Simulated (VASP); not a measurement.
A run of VASP 6.6.1 is set up as follows.

Contents of INCAR:

```
SYSTEM = MgSi11O23
PREC     = Accurate       ! precision mode
ENCUT    = 520            ! plane-wave cutoff, eV
EDIFF    = 1E-6           ! SCF threshold, eV
ISMEAR   = -1             ! smearing method
SIGMA    = 0.01           ! smearing width, eV
LREAL    = Auto         
LASPH    = .TRUE.         ! aspherical terms in the spheres
NELM     = 200            ! most SCF steps
ALGO     = Normal         ! electronic algorithm
ISIF     = 2              ! what is computed and relaxed
LWAVE    = .FALSE.        ! write WAVECAR
LCHARG   = .FALSE.        ! write CHGCAR
ISPIN    = 2              ! spin polarisation
MAGMOM   = 0 0 0 0 0 0 0 0 0 0 0.08 0 0 0 0 0 0.01 0.01 0 0 0 0 0 0 0.07 0 0 0 0 0.06 0.01 0 0.05 0 0.01 ! initial moments
LORBIT   = 11             ! projections on sites
NUPDOWN  = 1.0            ! fixed moment
GGA      = CA             ! functional
NBANDS   = 119            ! bands
NELECT   = 185.0        
GGA_COMPAT= .FALSE.
```

Contents of KPOINTS:

```
Automatic mesh
0
Gamma
  1 1 1
  0.25 0.25 0.25
```

File POSCAR:

```
MgSi11O23
1.0
   -2.5104095144      4.3481568267      5.5092742089
    5.0208190287      0.0000000000      5.5092742089
    5.0208190287      8.6963136534      0.0000000000
Si O Mg
11 23 1
Direct
    0.4008402753      0.9172558861      0.0418363394
    0.9111184887      0.4260684682      0.2738866741
   -0.0038677463     -0.0094343505      0.2670982646
    0.5022223551      0.4947038617      0.0066352798
    0.0896058596      0.5537142331      0.4532462404
    0.5883748394      0.0646723847      0.2081541267
    0.4035348883      0.9438729993      0.5452402992
    0.9059546811      0.4323468621      0.7767753520
    0.0036882178      0.0074823400      0.7643961673
    0.1075422385      0.5695559493      0.9357659188
    0.5934431199      0.0862544493      0.7096441859
    0.0734430708      0.4750404472      0.3248225390
    0.5561428955      0.9621990321      0.1001409344
    0.0527171218      0.7962118482      0.3934646156
    0.5545283489      0.2997437306      0.1336107932
    0.1776358190      0.0096173248      0.1190415305
    0.6961969618      0.5292711443      0.3421791423
    0.2894115108      0.4507898405      0.4954817393
    0.8130389986      0.9778072328      0.2191221928
    0.4289158967      0.6830309513      0.0742323413
    0.9460999286      0.1845654457      0.3228492631
    0.4340008554      0.0218566603      0.3666231852
    0.9632855182      0.4959530581      0.0930365562
    0.0721327312      0.4937886607      0.8139309890
    0.5580863541      1.0303249642      0.5801581458
    0.0664521376      0.8090657401      0.8875712156
    0.1770873681      0.0498210453      0.6179150418
    0.6921306805      0.5276971113      0.8702289364
    0.3340396599      0.4758722737      0.9455838109
    0.8184400532      0.9864245953      0.7220157098
    0.4396199301      0.7152733386      0.6096817190
    0.9334200711      0.1939166108      0.8351106548
    0.4373489198      0.0179218233      0.8654176522
    0.9079222311      0.5106704305      0.6046160080
    0.4973058461      0.5184004377      0.5143786530
```

Potentials or basis: VASP PAW LDA potentials, release 64 (Si, O, Mg).

The run is started by

```console
$ cat potpaw_LDA.64/Si/POTCAR potpaw_LDA.64/O/POTCAR potpaw_LDA.64/Mg/POTCAR > POTCAR
$ mpirun -np 1 vasp_std > vasp.out
```

**Question.** What does it give for the largest force?

**Answer.** 0.410 eV/Å.

Forces in eV/Å, atoms in the order of the input:
```
Si   0.003 -0.017 -0.020
Si  -0.086 -0.008  0.021
Si  -0.008 -0.012  0.009
Si   0.019  0.025  0.017
Si   0.035 -0.038 -0.014
Si  -0.037 -0.018  0.010
Si   0.072 -0.095  0.082
Si   0.047  0.011 -0.012
Si   0.028  0.025 -0.011
Si  -0.054 -0.016  0.023
Si  -0.210  0.054 -0.205
O    0.283 -0.006 -0.188
O    0.282 -0.047 -0.110
O   -0.187 -0.227 -0.126
O   -0.155 -0.188 -0.104
O   -0.088  0.266 -0.119
O   -0.143  0.214 -0.011
O    0.210 -0.103  0.058
O    0.260  0.056  0.096
O   -0.112 -0.234  0.152
O   -0.100 -0.284  0.114
O   -0.125  0.227  0.151
O   -0.054  0.207  0.154
O    0.259  0.032 -0.188
O    0.154  0.045 -0.281
O   -0.189 -0.241 -0.091
O   -0.135  0.279 -0.125
O   -0.151  0.170 -0.176
O    0.310  0.062  0.095
O    0.243  0.081  0.133
O    0.013 -0.261  0.131
O   -0.143 -0.306  0.148
O   -0.126  0.231  0.100
O   -0.181  0.284  0.234
Mg   0.063 -0.169  0.052
```

Caveat: the k points lie up to 0.92 Å⁻¹ apart, too coarse for converged energies, forces and pressures; the cell carries a net charge on a neutralising background, which shifts energy and pressure; the total moment is fixed, so each spin has its own Fermi level and the state may be an excited one.

Cost: the LDA single point behind this (35 atoms in its input) took 6.5 min of wall time on one MPI rank of virtual AMD Turin. The host was shared with other jobs, which can slow a run.
